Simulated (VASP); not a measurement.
# La (P6_3/mmc) in VASP: single point with PBE

Aim: the single point of La with PBE.

All numbers are computed with VASP 6.6.1; they aren't measurements. Logs are shortened: lines on timing, memory, paths and dates and some standing lists are left out, and cuts for length are marked.

## Step 1: The cell of the first run

The structure is hexagonal, space group P6_3/mmc (No. 194). Conventional cell: a = 3.756 Å, b = 3.756 Å, c = 6.135 Å, α = 90.00°, β = 90.00°, γ = 120.00°. Within 4.9 Å of La (site symmetry -6m2) lie 12 La at 3.76 Å.

## Step 2: Single point, PBE, non-collinear spin, zero start, spin-orbit coupling

Contents of INCAR:

```
ALGO     = Normal         # electronic algorithm
EDIFF    = 1E-6           # SCF threshold, eV
ENCUT    = 500            # plane-wave cutoff, eV
GGA      = PE             # functional
GGA_COMPAT= False        
ISIF     = 2              # what is computed and relaxed
ISMEAR   = 0              # smearing method
LASPH    = True           # aspherical terms in the spheres
LCHARG   = True           # write CHGCAR
LMAXMIX  = 6              # l up to which the mixer works
LNONCOLLINEAR= True           # non-collinear magnetism
LORBIT   = 11             # projections on sites
LORBMOM  = True         
LREAL    = False          # projectors in reciprocal space
LSORBIT  = True           # spin-orbit coupling
LVHAR    = True         
LWAVE    = False          # write WAVECAR
MAGMOM   = 0 0 0 0 0 0    # initial moments
NBANDS   = 34             # bands
NELM     = 200            # most SCF steps
PREC     = Accurate       # precision mode
SIGMA    = 0.05           # smearing width, eV
```

Contents of KPOINTS:

```
k-points
0
Gamma
  14 14 8
```

Contents of POSCAR:

```
La
1.0
    3.7559872300      0.0000000000      0.0000000000
   -1.8779936150      3.2527803575      0.0000000000
    0.0000000000      0.0000000000      6.1347791423
La
2
Direct
    0.3333333333      0.6666666667      0.7500000000
    0.6666666667      0.3333333333      0.2500000000
```

Potentials or basis: VASP PAW PBE potentials, release 64 (La).

Started as:

```
$ cat potpaw_PBE.64/La/POTCAR > POTCAR
$ mpirun -np 1 vasp_ncl > vasp.out
```

OUTCAR:

```text
EDIFF = 1E-6
   ENCUT = 500
   GGA = PE
   ISIF = 2
   ISMEAR = 0
   LASPH = True
   LNONCOLLINEAR = True
   LORBIT = 11
   LREAL = False
   LSORBIT = True
   NELM = 200
   PREC = Accurate

 ion  position               nearest neighbor table
   1  0.333  0.667  0.750-
   2  0.667  0.333  0.250-

  LATTYP: Found a hexagonal cell.
 ALAT       =     3.7559872300
 C/A-ratio  =     1.6333333333

  Lattice vectors:

 A1 = (   3.7559872300,   0.0000000000,   0.0000000000)
 A2 = (  -1.8779936150,   3.2527803575,   0.0000000000)
 A3 = (   0.0000000000,   0.0000000000,   6.1347791423)

Analysis of symmetry for initial positions (statically):
=====================================================================
 Subroutine PRICEL returns:
 Original cell was already a primitive cell.

 Routine SETGRP: Setting up the symmetry group for a
 hexagonal supercell.

 Subroutine GETGRP returns: Found 24 space group operations
 (whereof 12 operations were pure point group operations)
 out of a pool of 24 trial point group operations.

The static configuration has the point symmetry D_3d.
 The point group associated with its full space group is D_6h.

Analysis of symmetry for dynamics (positions and initial velocities):
=====================================================================
 Subroutine PRICEL returns:
 Original cell was already a primitive cell.

 Routine SETGRP: Setting up the symmetry group for a
 hexagonal supercell.

 Subroutine GETGRP returns: Found 24 space group operations
 (whereof 12 operations were pure point group operations)
 out of a pool of 24 trial point group operations.

The dynamic configuration has the point symmetry D_3d.
 The point group associated with its full space group is D_6h.

Analysis of structural, dynamic, and magnetic symmetry:
=====================================================================
 Subroutine PRICEL returns:
 Original cell was already a primitive cell.

 Routine SETGRP: Setting up the symmetry group for a
 hexagonal supercell.

 Subroutine GETGRP returns: Found 24 space group operations
 (whereof 12 operations were pure point group operations)
 out of a pool of 24 trial point group operations.

The overall configuration has the point symmetry D_3d.
 The point group associated with its full space group is D_6h.

 Subroutine INISYM returns: Found 24 space group operations
 (whereof 12 operations are pure point group operations),
 and found     1 'primitive' translations

----------------------------------------------------------------------------------------

                                     Primitive cell

  volume of cell :      74.9511

  direct lattice vectors                    reciprocal lattice vectors
     3.755987230  0.000000000  0.000000000     0.266241587  0.153714652  0.000000000
    -1.877993615  3.252780357  0.000000000     0.000000000  0.307429304  0.000000000
     0.000000000  0.000000000  6.134779142     0.000000000  0.000000000  0.163005053

  length of vectors
     3.755987230  3.755987230  6.134779142     0.307429304  0.307429304  0.163005053

  position of ions in fractional coordinates (direct lattice)
     0.333333333  0.666666667  0.750000000
     0.666666667  0.333333333  0.250000000

  ion indices of the primitive-cell ions
   primitive index   ion index
                 1           1
                 2           2

----------------------------------------------------------------------------------------

 KPOINTS: k-points

Automatic generation of k-mesh.
 Grid dimensions read from file:
 generate k-points for:   14   14    8

 Generating k-lattice:

  Cartesian coordinates                     Fractional coordinates (reciprocal lattice)
     0.019017256  0.010979618  0.000000000     0.071428571  0.000000000  0.000000000
     0.000000000  0.021959236  0.000000000     0.000000000  0.071428571  0.000000000
     0.000000000  0.000000000  0.020375632     0.000000000  0.000000000  0.125000000

[... 72 lines left out ...]
   EFERMI_NEDOS =   21; number of points for ismear=-14 and -15
   IALGO  =     38    algorithm
   IMIX   =      4    mixing-type and parameters
     AMIX     =   0.40;   BMIX     =  1.00
     AMIX_MAG =   1.60;   BMIX_MAG =  1.00
  volume/ion in A,a.u.               =      37.48       252.90
  Fermi-wavevector in a.u.,A,eV,Ry     =   1.087986  2.055995 16.105387  1.183713
  Thomas-Fermi vector in A             =   2.224157
   LORBIT       =     11    0 simple, 1 ext, 2 COOP (PROOUT), +10 PAW based schemes
   GGA     = PE    functional components
   LHFCALC =     F    Hartree Fock is set to
   AEXX    =    0.0000 exact exchange contribution
   IVDW    =     0    specifies the selected vdW correction
   LEPSILON=     F    determine dielectric tensor
   LRPA    =     F    only Hartree local field effects (RPA)
 Gauss-broadening in eV      SIGMA  =   0.05
  energy-cutoff  :      500.00
  volume of cell :       74.95
 maximum number of plane-waves:      3852
 NGX is ok and might be reduce to    28

 number of electron      21.9999998 magnetization      -0.0000000     -0.0000000     -0.0000000

 number of electron      21.9999998 magnetization       0.0000000      0.0000000      0.0000000

 number of electron      21.9999998 magnetization       0.0000000      0.0000000     -0.0000000

 number of electron      21.9999998 magnetization      -0.0000000     -0.0000000      0.0000000

 Free energy of the ion-electron system (eV)
  ---------------------------------------------------
  ext. energy  EPLUGINS =         0.00000000
  ---------------------------------------------------
  free energy    TOTEN  =       -10.30790031 eV

  energy without entropy =      -10.30193377  energy(sigma->0) =      -10.30491704

 E-fermi :   7.7538     XC(G=0):  -9.5261

 val. band max:        7.7525253542   @ k =   0.4286   0.1429   0.2500
 cond. band min:       7.7616807526   @ k =   0.2143   0.1429   0.1250
 fundamental gap:      0.0091553985
 Fermi energy:         7.7537916615

 k-point     1 :       0.0000    0.0000    0.0000
  band No.  band energies     occupation
      1     -25.1010      1.00000
      2     -25.1010      1.00000
      3     -24.9125      1.00000
      4     -24.9125      1.00000
      5     -10.3994      1.00000
      6     -10.3994      1.00000
[... 877 lines left out ...]
     33       9.4729      0.00000
     34       9.4930      0.00000

 [... further k-points ...]

------------------------ aborting loop because EDIFF is reached ----------------------------------------

  FORCE on cell =-STRESS in cart. coord.  units (eV):
  Direction    XX          YY          ZZ          XY          YZ          ZX
  --------------------------------------------------------------------------------------
  -------------------------------------------------------------------------------------
  Total        0.0146511      0.0146511     -0.0210270      0.0000000     -0.0000000      0.0000000
  in kB        0.3131856      0.3131856     -0.4494802      0.0000000     -0.0000000      0.0000000
  external PRESSURE =       0.0589637 kB  Pullay stress =       0.0000000 kB

 VOLUME and BASIS-vectors are now :
 -----------------------------------------------------------------------------
  energy-cutoff  :      500.00
  volume of cell :       74.95
      direct lattice vectors                 reciprocal lattice vectors
     3.755987230  0.000000000  0.000000000     0.266241587  0.153714652  0.000000000
    -1.877993615  3.252780357  0.000000000     0.000000000  0.307429304  0.000000000
     0.000000000  0.000000000  6.134779142     0.000000000  0.000000000  0.163005053

 POSITION                                       TOTAL-FORCE (eV/Angst)
 -----------------------------------------------------------------------------------
     -0.00000      2.16852      4.60108         0.000000     -0.000000      0.000000
      1.87799      1.08426      1.53369        -0.000000      0.000000      0.000000
 -----------------------------------------------------------------------------------
    total drift:                                0.000000     -0.000000      0.000000

  FREE ENERGIE OF THE ION-ELECTRON SYSTEM (eV)
  ---------------------------------------------------
  free  energy   TOTEN  =       -10.3079003051 eV

  energy  without entropy=      -10.3019337720  energy(sigma->0) =      -10.30491704

 orbital moment (x)

 # of ion     p       d       f       tot
 ------------------------------------------------
  1        -0.000  -0.000   0.000  -0.000
  2        -0.000  -0.000  -0.000  -0.000
 ------------------------------------------------
           -0.000  -0.000   0.000  -0.000

 orbital moment (y)

 # of ion     p       d       f       tot
 ------------------------------------------------
  1         0.000  -0.000  -0.000  -0.000
  2         0.000  -0.000   0.000  -0.000
 ------------------------------------------------
            0.000  -0.000   0.000  -0.000

 orbital moment (z)

 # of ion     p       d       f       tot
 ------------------------------------------------
  1         0.000   0.000  -0.000   0.000
  2         0.000   0.000  -0.000   0.000
 ------------------------------------------------
            0.000   0.000  -0.000   0.000

 Spin-Orbit-Coupling matrix elements

 Ion:    1  E_soc:     -0.5989620
 l=   1
     0.0000000    -0.0985967    -0.0989432
    -0.0985967     0.0000000    -0.0985967
    -0.0989432    -0.0985967     0.0000000
 l=   2
     0.0000000    -0.0002070     0.0000000    -0.0002070    -0.0006985
    -0.0002070     0.0000000    -0.0005932    -0.0002252    -0.0002070
     0.0000000    -0.0005932     0.0000000    -0.0005932     0.0000000
    -0.0002070    -0.0002252    -0.0005932     0.0000000    -0.0002070
    -0.0006985    -0.0002070     0.0000000    -0.0002070     0.0000000
 l=   3
     0.0000000    -0.0000245     0.0000000     0.0000000     0.0000000    -0.0000245    -0.0000794
    -0.0000245     0.0000000    -0.0000208     0.0000000    -0.0000208    -0.0000538    -0.0000096
     0.0000000    -0.0000208     0.0000000    -0.0000585    -0.0000045    -0.0000208     0.0000000
     0.0000000     0.0000000    -0.0000585     0.0000000    -0.0000585     0.0000000     0.0000000
     0.0000000    -0.0000208    -0.0000045    -0.0000585     0.0000000    -0.0000208     0.0000000
    -0.0000245    -0.0000538    -0.0000208     0.0000000    -0.0000208     0.0000000    -0.0000096
    -0.0000794    -0.0000096     0.0000000     0.0000000     0.0000000    -0.0000096     0.0000000

 Ion:    2  E_soc:     -0.5989620
 l=   1
     0.0000000    -0.0985967    -0.0989432
    -0.0985967     0.0000000    -0.0985967
    -0.0989432    -0.0985967     0.0000000
 l=   2
     0.0000000    -0.0002070     0.0000000    -0.0002070    -0.0006985
    -0.0002070     0.0000000    -0.0005932    -0.0002252    -0.0002070
     0.0000000    -0.0005932     0.0000000    -0.0005932     0.0000000
    -0.0002070    -0.0002252    -0.0005932     0.0000000    -0.0002070
    -0.0006985    -0.0002070     0.0000000    -0.0002070     0.0000000
 l=   3
     0.0000000    -0.0000245     0.0000000     0.0000000     0.0000000    -0.0000245    -0.0000794
    -0.0000245     0.0000000    -0.0000208     0.0000000    -0.0000208    -0.0000538    -0.0000096
     0.0000000    -0.0000208     0.0000000    -0.0000585    -0.0000045    -0.0000208     0.0000000
     0.0000000     0.0000000    -0.0000585     0.0000000    -0.0000585     0.0000000     0.0000000
     0.0000000    -0.0000208    -0.0000045    -0.0000585     0.0000000    -0.0000208     0.0000000
    -0.0000245    -0.0000538    -0.0000208     0.0000000    -0.0000208     0.0000000    -0.0000096
    -0.0000794    -0.0000096     0.0000000     0.0000000     0.0000000    -0.0000096     0.0000000

 total charge

# of ion       s       p       d       f       tot
--------------------------------------------------
    1        2.068   5.558   0.878   0.082   8.585
    2        2.068   5.558   0.878   0.082   8.585
--------------------------------------------------
tot          4.135  11.115   1.756   0.164  17.171

 magnetization (x)

# of ion       s       p       d       f       tot
--------------------------------------------------
    1        0.000   0.000   0.000   0.000   0.000
    2       -0.000   0.000   0.000   0.000  -0.000
--------------------------------------------------
tot          0.000   0.000   0.000   0.000   0.000

 magnetization (y)

# of ion       s       p       d       f       tot
--------------------------------------------------
    1       -0.000   0.000   0.000   0.000   0.000
    2       -0.000   0.000   0.000   0.000   0.000
--------------------------------------------------
tot         -0.000   0.000   0.000   0.000   0.000

 magnetization (z)

# of ion       s       p       d       f       tot
--------------------------------------------------
    1        0.000   0.000   0.000   0.000   0.000
    2        0.000   0.000   0.000   0.000   0.000
--------------------------------------------------
tot          0.000   0.000   0.000   0.000   0.000
```

Wall time 29 min (1 thread of Intel Xeon 8259CL, shared host); peak memory 0.62 GiB.

Results:

```
Free energy                                           : -10.3079 eV
Pressure                                              : 0.0 GPa
Net moment                                            : 0.00 μB per cell
Valence electrons inside the program's atomic spheres : La 8.59
```

Stress tensor (GPa, compression positive):
```
 0.03  0.00  0.00
 0.00  0.03  0.00
 0.00  0.00 -0.04
```

Moments on the atoms (μB; x, y, z):
```
La  0.00 0.00 0.00
La  0.00 0.00 0.00
```
